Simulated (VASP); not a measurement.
A run of VASP 6.6.1:

POSCAR

```
Zn3RhN
1.0
    3.9854920000      0.0000000000      0.0000000000
    0.0000000000      3.9854920000      0.0000000000
    0.0000000000      0.0000000000      3.9854920000
N Rh Zn
1 1 3
Direct
    0.0000000000      0.0000000000      0.0000000000
    0.5000000000      0.5000000000      0.5000000000
    0.0000000000      0.5000000000      0.5000000000
    0.5000000000      0.0000000000      0.5000000000
    0.5000000000      0.5000000000      0.0000000000
```

File INCAR.step1:

```
SYSTEM = Zn3RhN
ALGO = Normal
EDIFF = 1E-6
ENCUT = 520
GGA = PS
GGA_COMPAT = .FALSE.
ISIF = 2
ISMEAR = -5
LASPH = .TRUE.
LCHARG = .TRUE.
LMAXMIX = 4
LORBIT = 11
LREAL = .FALSE.
LWAVE = .FALSE.
NBANDS = 36
NEDOS = 2001
NELM = 120
PREC = Accurate
SIGMA = 0.1
```

KPOINTS.step1

```
k-points
0
G
  7 7 7
  0 0 0
```

File INCAR.step2:

```
SYSTEM = Zn3RhN
ALGO = Normal
EDIFF = 1E-6
ENCUT = 520
GGA = PS
GGA_COMPAT = .FALSE.
ICHARG = 11
ISIF = 2
ISMEAR = -5
LASPH = .TRUE.
LCHARG = .FALSE.
LMAXMIX = 4
LORBIT = 10
LREAL = .FALSE.
LWAVE = .FALSE.
NEDOS = 1001
NELM = 120
PREC = Accurate
SIGMA = 0.1
```

Contents of KPOINTS.step2:

```
k-points
0
G
  11 11 11
  0 0 0
```

Potentials or basis: VASP PAW PBE potentials, release 64 (N, Rh_pv, Zn).

Command:

```bash
$ cat potpaw_PBE.64/N/POTCAR potpaw_PBE.64/Rh_pv/POTCAR potpaw_PBE.64/Zn/POTCAR > POTCAR
$ cp INCAR.step1 INCAR
$ cp KPOINTS.step1 KPOINTS
$ mpirun -np 1 vasp_std > vasp.out
$ cp INCAR.step2 INCAR
$ cp KPOINTS.step2 KPOINTS
$ mpirun -np 1 vasp_std > vasp.out
```

Hardware: 1 thread of Intel(R) Xeon(R) Processor (Emerald Rapids), with other jobs on the host.

Q: Estimate the wall time of this run.

A: Run time: 100 s on 1 thread of Intel(R) Xeon(R) Processor (Emerald Rapids), on a shared host, peak memory 0.24 GiB. Counts: k points 56.
